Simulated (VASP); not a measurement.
A run of VASP 6.6.1:

The input INCAR:

```
SYSTEM = Nd
PREC = Accurate ; ENCUT = 520
EDIFF = 1E-6 ; ISMEAR = 0
SIGMA = 0.05 ; LREAL = .FALSE.
LASPH = .TRUE. ; NELM = 150
ALGO = Normal ; ISIF = 2
LWAVE = .FALSE. ; LCHARG = .TRUE.
ISPIN = 2 ; MAGMOM = 4.02
LORBIT = 11 ; LMAXMIX = 6
GGA = PE ; LELF = .TRUE.
LVHAR = .TRUE. ; NBANDS = 17
```

The input KPOINTS:

```
regular mesh
0
G
  8 8 8
  0 0 0
```

Contents of POSCAR:

```
Nd
1.0
   -2.0724298391      2.0724298391      2.0724298391
    2.0724298391     -2.0724298391      2.0724298391
    2.0724298391      2.0724298391     -2.0724298391
Nd
1
Direct
    0.0000000000      0.0000000000      0.0000000000
```

Potentials or basis: VASP PAW PBE potentials, release 64 (Nd).

Launch:

```sh
$ cat potpaw_PBE.64/Nd/POTCAR > POTCAR
$ mpirun -np 1 vasp_std > vasp.out
```

Hardware: 1 thread of AMD EPYC 7R13 Processor (Zen 3), with other jobs on the host.

Task: Estimate the wall time of this run.

Result: Wall time 87 s on 1 thread of AMD EPYC 7R13 Processor (Zen 3) (shared host), peak memory 0.16 GiB. Counts: scf iterations 24, k points 29.
